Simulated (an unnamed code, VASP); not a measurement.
# KI in VASP and in the unnamed code

The input INCAR:

```
ALGO = Normal
EDIFF = 1E-6
ENCUT = 500
GGA = PE
GGA_COMPAT = False
ISIF = 2
ISMEAR = 0
LASPH = True
LCHARG = False
LREAL = False
LWAVE = False
NBANDS = 15
NELM = 120
PREC = Accurate
SIGMA = 0.02
```

The input KPOINTS:

```
k-points
0
Gamma
  8 8 8
```

The input POSCAR:

```
KI
1.0
    0.0000000000      3.5910877095      3.5910877095
    3.5910877095      0.0000000000      3.5910877095
    3.5910877095      3.5910877095      0.0000000000
K I
1 1
Direct
    0.0000000000      0.0000000000      0.0000000000
    0.5000000000      0.5000000000      0.5000000000
```

Input for the unnamed code:

```yaml
crystal:
  lattice:
    - [0.0, 3.5910877196, 3.5910877196]
    - [3.5910877196, 0.0, 3.5910877196]
    - [3.5910877196, 3.5910877196, 0.0]
  atoms:
    - { symbol: K, position: [0.0, 0.0, 0.0] }
    - { symbol: I, position: [0.5, 0.5, 0.5] }
basis:
  ecutwfc: 420
kpoints:
  mp_grid: { grid: [8, 8, 8] }
  band_path:
    path:
      - [[0.0, 0.0, 0.0], [0.5, 0.0, 0.5], [0.625, 0.25, 0.625]]
      - [[0.375, 0.375, 0.75], [0.0, 0.0, 0.0], [0.5, 0.5, 0.5], [0.5, 0.25, 0.75], [0.5, 0.0, 0.5]]
    npoints: 10
hamiltonian:
  xc: pbe
  pseudopotentials: { kind: paw }
scf:
  occupations: { method: gaussian, width: 0.02 }
  n_extra_bands: 7
output:
  forces: true
  stress: true
  eigenvalues: true
```

Alike in both runs: task single point; functional PBE; k mesh 8 × 8 × 8; occupations gaussian, width 0.02 eV; no spin polarisation.

|  | VASP | unnamed code |
| --- | --- | --- |
| version | VASP 6.6.1 | unnamed code |
| potentials or method | VASP PAW PBE potentials, release 64 (K_sv, I) | scalar-relativistic, plane waves, PAW |
| plane-wave cutoff (eV) | 500 | 420 |
| valence electrons in the cell | 16 | 26 |

|  | VASP | unnamed code | unnamed code less VASP |
| --- | --- | --- | --- |
| gap on the k mesh at the Fermi level (eV) | 3.85 | 3.86 | +0.004 |
| least direct gap on the mesh (eV) | 3.85 | 3.86 | +0.004 |
| pressure (GPa) | 0.0 | 0.0 | -0.03 |

VASP's potentials hold 16 valence electrons a cell and the unnamed code's 26, so a difference there can come from the potentials and not from the codes.

Neither program's run includes spin-orbit coupling.

Time and hardware:

- unnamed code: 6.2 s of wall time on 1 thread of an Arm Neoverse V2, started by `dft run input.yaml --threads 1 --pin off --max-ram 3072MiB --backend cpu --events-out ev --progress --plain --runs-dir out`.

Each time is that of a single run on a host shared with other jobs, which can slow it. A time includes anything else that the run computed. The unnamed code was a development build.
